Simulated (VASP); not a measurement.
The system is MgF2.

```
Mg F
1.0
     0.00000    2.46134    2.46134
     2.52386    0.00000    2.46134
     2.52386    2.46134    0.00000
Mg F
1 2
Direct
  0.00000 0.00000 0.00000
  0.25000 0.25000 0.25000
  0.75000 0.75000 0.75000
```

This cell differs from its parent crystal: uniaxial x strain +2.5%.

Base run:

```yaml
Program: VASP 6.6.1
Functional: HSE06
Potentials_or_basis: VASP PAW PBE potentials, release 64 (Mg, F)
Cutoff: 520 eV
k_mesh: 6 × 6 × 6
Occupations: gaussian, width 0.01 eV
Spin: no spin polarisation
```

Its results: band gap on the k mesh 8.37 eV (least direct gap 9.03 eV); pressure -2.4 GPa.

Question: The run is repeated on the same cell with these changes: functional from HSE06 to r2SCAN; k mesh from 6 × 6 × 6 to 10 × 10 × 10. What comes out?

Answer: Band gap on the k mesh 7.04 eV (least direct gap 7.68 eV); pressure -4.1 GPa.

Several settings changed at once.

Caveats: the structure was generated, so it needn't be the stable form of MgF2; the PAW data sets were made with another functional, which shifts forces and pressure a little; the stress differs along the axes, from -7 to -0 GPa (at least some runs); the stress differs along the axes, from -8 to -2 GPa (at least some runs).

A k mesh can miss the band edges.

Wall time of the runs with 3 atoms in the input: r2SCAN single point, 88 s; HSE06 single point, 26 min. They ran on one MPI rank of Intel Xeon Platinum 8559C (Emerald Rapids). Launch command: `mpirun -np 1 vasp_std > vasp.out`. The times give a sense of scale, and aren't a controlled comparison. The hosts were shared with other jobs.
